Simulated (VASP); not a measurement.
# Ge (P3m1) in VASP: notebook

Runs on Ge. Level: PBEsol. Tasks: single point.

Everything below comes from runs of VASP 6.6.1. Logs are shortened: lines on timing, memory, paths and dates and some standing lists are left out, and cuts for length are marked.

### Step 1. The cell of the first run

The structure is trigonal, space group P3m1 (No. 156). Conventional cell: a = 3.997 Å, b = 3.997 Å, c = 6.596 Å, α = 90.00°, β = 90.00°, γ = 120.00°. Ge (site symmetry 3m) has 4 Ge at 2.17 to 2.57 Å within 2.9 Å. Within 3.2 Å of Ge (site symmetry 3m) lie 4 Ge at 2.45 to 2.47 Å. Within 2.9 Å of Ge (site symmetry 3m) lie 4 Ge at 2.17 to 2.45 Å. Within 3.3 Å of Ge (site symmetry 3m) lie 4 Ge at 2.47 to 2.57 Å.

### Step 2. Single point, PBEsol (atom 1 (Ge) moved +0.300 Å along Cartesian [0 0 1])

File INCAR:

```
SYSTEM = Ge
PREC = Accurate ; ENCUT = 520
EDIFF = 1E-7 ; ISMEAR = 0
SIGMA = 0.15 ; LREAL = .False.
LASPH = .True. ; NELM = 60
ALGO = Normal ; ISIF = 2
LWAVE = .False. ; LCHARG = .True.
GGA = PS ; LELF = .True.
LVHAR = .True. ; NBANDS = 36
```

File KPOINTS:

```
Automatic mesh
0
Gamma
  12 12 8
  0 0 0
```

File POSCAR:

```
Ge
1.0
    3.9969678618      0.0000000000      0.0000000000
   -1.9984839309      3.4614757064      0.0000000000
    0.0000000000      0.0000000000      6.5963651449
Ge
4
Direct
    0.6666666667      0.3333333333      0.1083914494
    0.3333333333      0.6666666667      0.5629118567
    0.6666666667      0.3333333333      0.4370881433
    0.3333333333      0.6666666667      0.9370881433
```

Potentials or basis: VASP PAW PBE potentials, release 64 (Ge_d).

The run is started by

```sh
cat potpaw_PBE.64/Ge_d/POTCAR > POTCAR
mpirun -np 1 vasp_std > vasp.out
```

OUTCAR:

```text
SYSTEM = Ge
   PREC = Accurate
   ENCUT = 520
   EDIFF = 1E-7
   ISMEAR = 0
   LREAL = .False.
   LASPH = .True.
   NELM = 60
   ISIF = 2
   GGA = PS

 ion  position               nearest neighbor table
   1  0.667  0.333  0.108-   3 2.17   4 2.57   4 2.57   4 2.57
   2  0.333  0.667  0.563-   3 2.45   3 2.45   3 2.45   4 2.47
   3  0.667  0.333  0.437-   1 2.17   2 2.45   2 2.45   2 2.45
   4  0.333  0.667  0.937-   2 2.47   1 2.57   1 2.57   1 2.57

  LATTYP: Found a hexagonal cell.
 ALAT       =     3.9969678618
 C/A-ratio  =     1.6503423027

  Lattice vectors:

 A1 = (   3.9969678618,   0.0000000000,   0.0000000000)
 A2 = (  -1.9984839309,   3.4614757064,   0.0000000000)
 A3 = (   0.0000000000,   0.0000000000,   6.5963651449)

Analysis of symmetry for initial positions (statically):
=====================================================================
 Subroutine PRICEL returns:
 Original cell was already a primitive cell.

 Routine SETGRP: Setting up the symmetry group for a
 hexagonal supercell.

 Subroutine GETGRP returns: Found  6 space group operations
 (whereof  6 operations were pure point group operations)
 out of a pool of 24 trial point group operations.

The static configuration has the point symmetry C_3v.

Analysis of symmetry for dynamics (positions and initial velocities):
=====================================================================
 Subroutine PRICEL returns:
 Original cell was already a primitive cell.

 Routine SETGRP: Setting up the symmetry group for a
 hexagonal supercell.

 Subroutine GETGRP returns: Found  6 space group operations
 (whereof  6 operations were pure point group operations)
 out of a pool of 24 trial point group operations.

The dynamic configuration has the point symmetry C_3v.

 Subroutine INISYM returns: Found  6 space group operations
 (whereof  6 operations are pure point group operations),
 and found     1 'primitive' translations

----------------------------------------------------------------------------------------

                                     Primitive cell

  volume of cell :      91.2634

  direct lattice vectors                    reciprocal lattice vectors
     3.996967862  0.000000000  0.000000000     0.250189652  0.144447063  0.000000000
    -1.998483931  3.461475706  0.000000000     0.000000000  0.288894126  0.000000000
     0.000000000  0.000000000  6.596365145     0.000000000  0.000000000  0.151598642

  length of vectors
     3.996967862  3.996967862  6.596365145     0.288894126  0.288894126  0.151598642

  position of ions in fractional coordinates (direct lattice)
     0.666666667  0.333333333  0.108391449
     0.333333333  0.666666667  0.562911857
     0.666666667  0.333333333  0.437088143
     0.333333333  0.666666667  0.937088143

  ion indices of the primitive-cell ions
   primitive index   ion index
                 1           1
                 2           2
                 3           3
                 4           4

----------------------------------------------------------------------------------------

 KPOINTS: Automatic mesh

Automatic generation of k-mesh.
 Grid dimensions read from file:
 generate k-points for:   12   12    8

 Generating k-lattice:

  Cartesian coordinates                     Fractional coordinates (reciprocal lattice)
     0.020849138  0.012037255  0.000000000     0.083333333  0.000000000  0.000000000
     0.000000000  0.024074511  0.000000000     0.000000000  0.083333333  0.000000000
     0.000000000  0.000000000  0.018949830     0.000000000  0.000000000  0.125000000

  Length of vectors
     0.024074511  0.024074511  0.018949830

  Shift w.r.t. Gamma in fractional coordinates (k-lattice)
     0.000000000  0.000000000  0.000000000

 Subroutine IBZKPT returns following result:
 ===========================================

 Found    131 irreducible k-points:

 Following reciprocal coordinates:
            Coordinates               Weight
  0.000000  0.000000  0.000000      1.000000
  0.083333 -0.000000  0.000000      6.000000
  0.166667  0.000000  0.000000      6.000000
  0.250000  0.000000  0.000000      6.000000
  0.333333 -0.000000  0.000000      6.000000
  0.416667  0.000000  0.000000      6.000000
[... 16 lines left out ...]
  0.166667  0.000000  0.125000      6.000000
  0.000000  0.166667  0.125000      6.000000
 [... further k-points ...]
   k-points           NKPTS =    131   k-points in BZ     NKDIM =    131   number of bands    NBANDS=     36
   number of dos      NEDOS =    301   number of ions     NIONS =      4
   total plane-waves  NPLWV =  45000
   dimension x,y,z NGX =    30 NGY =   30 NGZ =   50
   dimension x,y,z NGXF=    60 NGYF=   60 NGZF=  100
   ions per type =               4
   NGX,Y,Z   is equivalent  to a cutoff of  12.48, 12.48, 12.60 a.u.
   NGXF,Y,Z  is equivalent  to a cutoff of  24.96, 24.96, 25.20 a.u.
 SYSTEM =  Ge
   PREC   = accura    normal or accurate (medium, high low for compatibility)
   ISTART =      0    job   : 0-new  1-cont  2-samecut
   ICHARG =      2    charge: 1-file 2-atom 10-const
   ISPIN  =      1    spin polarized calculation?
   LNONCOLLINEAR =      F non collinear calculations
   LSORBIT =      F    spin-orbit coupling
   LASPH  =      T    aspherical Exc in radial PAW
   ENCUT  =  520.0 eV  38.22 Ry    6.18 a.u.   7.43  7.43 12.26*2*pi/ulx,y,z
   NELM   =     60;   NELMIN=  2; NELMDL= -5     # of ELM steps
   EDIFF  = 0.1E-06   stopping-criterion for ELM
   LREAL  =      F    real-space projection
   EDIFFG = 0.1E-05   stopping-criterion for IOM
   NSW    =      0    number of steps for IOM
   IBRION =     -1    ionic relax: 0-MD 1-quasi-New 2-CG
   NFREE  =      0    steps in history (QN), initial steepest desc. (CG)
   ISIF   =      2    stress and relaxation
   ISYM   =      2    0-nonsym 1-usesym 2-fastsym
   POTIM  = 0.5000    time-step for ionic-motion
   TEBEG  =    0.0;   TEEND  =   0.0 temperature during run
   PSTRESS=    0.0 pullay stress
   NELECT =      56.0000    total number of electrons
   NUPDOWN=      -1.0000    fix difference up-down
   EMIN   =  10.00;   EMAX   =-10.00  energy-range for DOS
   EFERMI =   0.00;   METHOD = LEGACY
   ISMEAR =     0;   SIGMA  =   0.15  broadening in eV -4-tet -1-fermi 0-gaus
   EFERMI_NEDOS =   21; number of points for ismear=-14 and -15
   IALGO  =     38    algorithm
   IMIX   =      4    mixing-type and parameters
     AMIX     =   0.40;   BMIX     =  1.00
     AMIX_MAG =   1.60;   BMIX_MAG =  1.00
  volume/ion in A,a.u.               =      22.82       153.97
  Fermi-wavevector in a.u.,A,eV,Ry     =   1.391144  2.628880 26.331090  1.935281
  Thomas-Fermi vector in A             =   2.515011
   LORBIT       =      0    0 simple, 1 ext, 2 COOP (PROOUT), +10 PAW based schemes
   GGA     = PS    functional components
   LHFCALC =     F    Hartree Fock is set to
   AEXX    =    0.0000 exact exchange contribution
   IVDW    =     0    specifies the selected vdW correction
   LEPSILON=     F    determine dielectric tensor
   LRPA    =     F    only Hartree local field effects (RPA)
 non-spin polarized calculation
 Gauss-broadening in eV      SIGMA  =   0.15
  energy-cutoff  :      520.00
  volume of cell :       91.26
 maximum number of plane-waves:      2491
 NGX is ok and might be reduce to    30

 number of electron      56.0000051 magnetization

 Free energy of the ion-electron system (eV)
  ---------------------------------------------------
  ext. energy  EPLUGINS =         0.00000000
  ---------------------------------------------------
  free energy    TOTEN  =       -18.99486511 eV

  energy without entropy =      -18.98716615  energy(sigma->0) =      -18.99101563

 E-fermi :   4.9467     XC(G=0): -10.0966

 val. band max:        4.9413202654   @ k =   0.3333  -0.0000   0.3750
 cond. band min:       4.9550428847   @ k =   0.1667   0.0000   0.0000
 fundamental gap:      0.0137226193
 Fermi energy:         4.9466607285

 k-point     1 :       0.0000    0.0000    0.0000
  band No.  band energies     occupation
      1     -20.3468      2.00000
      2     -20.2569      2.00000
      3     -20.2569      2.00000
      4     -20.1908      2.00000
      5     -20.1908      2.00000
      6     -20.1083      2.00000
[... 28 lines left out ...]
     35       9.5635      0.00000
     36      10.6658      0.00000

 k-point     2 :       0.0833   -0.0000    0.0000
  band No.  band energies     occupation
      1     -20.3484      2.00000
      2     -20.2581      2.00000
      3     -20.2560      2.00000
      4     -20.1882      2.00000
      5     -20.1879      2.00000
      6     -20.1068      2.00000
[... 28 lines left out ...]
     35       9.8479      0.00000
     36      11.0129      0.00000

 k-point     3 :       0.1667    0.0000    0.0000
  band No.  band energies     occupation
      1     -20.3522      2.00000
      2     -20.2608      2.00000
      3     -20.2535      2.00000
      4     -20.1821      2.00000
      5     -20.1808      2.00000
      6     -20.1019      2.00000
[... 28 lines left out ...]
     35      10.5635      0.00000
     36      10.6757      0.00000

 k-point     4 :       0.2500    0.0000    0.0000
  band No.  band energies     occupation
      1     -20.3565      2.00000
      2     -20.2632      2.00000
      3     -20.2496      2.00000
      4     -20.1768      2.00000
      5     -20.1724      2.00000
      6     -20.0926      2.00000
[... 28 lines left out ...]
     35      11.4936      0.00000
     36      11.5079      0.00000

 k-point     5 :       0.3333   -0.0000    0.0000
  band No.  band energies     occupation
      1     -20.3601      2.00000
      2     -20.2646      2.00000
      3     -20.2447      2.00000
      4     -20.1756      2.00000
      5     -20.1652      2.00000
      6     -20.0792      2.00000
[... 655 lines left out ...]
 k-point    22 :       0.0000    0.0833    0.1250
  band No.  band energies     occupation
      1     -20.3483      2.00000
      2     -20.2580      2.00000
      3     -20.2559      2.00000
      4     -20.1882      2.00000
      5     -20.1878      2.00000
      6     -20.1067      2.00000
[... 28 lines left out ...]
     35       9.7450      0.00000
     36      11.1288      0.00000

 k-point    23 :       0.1667    0.0000    0.1250
  band No.  band energies     occupation
      1     -20.3520      2.00000
      2     -20.2606      2.00000
      3     -20.2534      2.00000
      4     -20.1818      2.00000
      5     -20.1809      2.00000
      6     -20.1020      2.00000
[... 28 lines left out ...]
     35      10.4036      0.00000
     36      10.6551      0.00000

 k-point    24 :       0.0000    0.1667    0.1250
  band No.  band energies     occupation
      1     -20.3520      2.00000
      2     -20.2607      2.00000
      3     -20.2533      2.00000
      4     -20.1823      2.00000
      5     -20.1807      2.00000
      6     -20.1017      2.00000
[... 28 lines left out ...]
     35      10.4831      0.00000
     36      10.8522      0.00000

 [... further k-points ...]

------------------------ aborting loop because EDIFF is reached ----------------------------------------

  FORCE on cell =-STRESS in cart. coord.  units (eV):
  Direction    XX          YY          ZZ          XY          YZ          ZX
  --------------------------------------------------------------------------------------
  -------------------------------------------------------------------------------------
  Total       -1.2258238     -1.2258238      5.7369343      0.0000000      0.0000000      0.0000000
  in kB      -21.5199860    -21.5199860    100.7149233      0.0000000      0.0000000      0.0000000
  external PRESSURE =      19.2249838 kB  Pullay stress =       0.0000000 kB

 VOLUME and BASIS-vectors are now :
 -----------------------------------------------------------------------------
  energy-cutoff  :      520.00
  volume of cell :       91.26
      direct lattice vectors                 reciprocal lattice vectors
     3.996967862  0.000000000  0.000000000     0.250189652  0.144447063  0.000000000
    -1.998483931  3.461475706  0.000000000     0.000000000  0.288894126  0.000000000
     0.000000000  0.000000000  6.596365145     0.000000000  0.000000000  0.151598642

 POSITION                                       TOTAL-FORCE (eV/Angst)
 -----------------------------------------------------------------------------------
      1.99848      1.15383      0.71499        -0.000000      0.000000     -5.165151
     -0.00000      2.30765      3.71317         0.000000     -0.000000      0.369617
      1.99848      1.15383      2.88319         0.000000     -0.000000      3.358838
     -0.00000      2.30765      6.18138        -0.000000     -0.000000      1.436695
 -----------------------------------------------------------------------------------
    total drift:                               -0.000000     -0.000000     -0.002024

  FREE ENERGIE OF THE ION-ELECTRON SYSTEM (eV)
  ---------------------------------------------------
  free  energy   TOTEN  =       -18.9948651143 eV

  energy  without entropy=      -18.9871661468  energy(sigma->0) =      -18.99101563
```

Run time: 15 min. Hardware: 1 thread of Intel Xeon 8259CL, shared host; peak memory 0.41 GiB.

Results:

* Free energy: -18.9949 eV
* Pressure: 1.9 GPa
* Largest force: 5.165 eV/Å
* Band gap on the k mesh: zero (bands 28 and 29 overlap by 0.61 eV)

Forces on the atoms (eV/Å):
```
Ge   0.000  0.000 -5.165
Ge   0.000  0.000  0.370
Ge   0.000  0.000  3.359
Ge   0.000  0.000  1.437
```

Caveat: the cell differs from its parent crystal (atom 1 (Ge) moved +0.300 Å along Cartesian [0 0 1]); the stress differs along the axes, from -2 to 10 GPa; semilocal functionals underestimate gaps, and a narrow one can read as zero; the PAW data sets were made with another functional, which shifts forces and pressure a little.

### Step 3. Single point, PBEsol (atom 1 (Ge) moved -0.150 Å along Cartesian [0 0 1])

File INCAR:

```
PREC = Accurate
ENCUT = 520
EDIFF = 1E-6
ISMEAR = 0
SIGMA = 0.15
LREAL = False
LASPH = True
NELM = 80
ALGO = Normal
ISIF = 2
LWAVE = False
LCHARG = False
GGA = PS
NBANDS = 36
```

File KPOINTS:

```
Automatic mesh
0
Gamma
  12 12 8
```

Changes to POSCAR since step 2:

```diff
@@ -8,3 +8,3 @@
 Direct
-    0.6666666667      0.3333333333      0.1083914494
+    0.6666666667      0.3333333333      0.0401720604
     0.3333333333      0.6666666667      0.5629118567
```

Potentials or basis: VASP PAW PBE potentials, release 64 (Ge_d).

The run is started by

```sh
cat potpaw_PBE.64/Ge_d/POTCAR > POTCAR
mpirun -np 1 vasp_std > vasp.out
```

It took 12 min on 1 thread of Intel Xeon 8259CL, shared host; peak memory 0.41 GiB.

Results (log left out):

```yaml
Free_energy: -19.5670 eV
Pressure: 0.3 GPa
Largest_force: 1.472 eV/Å
Band_gap_on_the_k_mesh: zero (bands 28 and 29 overlap by 0.27 eV)
```

Forces in eV/Å, atoms in the order of the input:
```
Ge   0.000  0.000  1.472
Ge   0.000  0.000 -0.207
Ge   0.000  0.000 -0.663
Ge   0.000  0.000 -0.602
```

Stress tensor (GPa, compression positive):
```
 1.31  0.00  0.00
 0.00  1.31  0.00
 0.00  0.00 -1.76
```

Levels at points of the mesh, in eV from the Fermi level:
```
           k point  band 25  band 26  band 27  band 28  band 29  band 30  band 31  band 32
(0.00, 0.00, 0.00)    -1.60    -0.44    -0.03    -0.03     0.01     0.26     2.32     2.32
(0.50, 0.00, 0.00)    -4.44    -3.21    -2.63    -1.60     0.32     1.57     3.78     3.99
(0.00, 0.00, 0.50)    -1.23    -1.23    -0.69    -0.69     0.12     0.73     3.15     3.15
(0.50, 0.00, 0.50)    -2.81    -2.56    -2.26    -2.22     0.38     0.65     1.66     2.14
```

Caveat: the cell differs from its parent crystal (atom 1 (Ge) moved -0.150 Å along Cartesian [0 0 1]); semilocal functionals underestimate gaps, and a narrow one can read as zero; the PAW data sets were made with another functional, which shifts forces and pressure a little.

(Part 1 of 2 ends here.)

The gap in the log of VASP goes by the Fermi energy; the results here count the filled bands.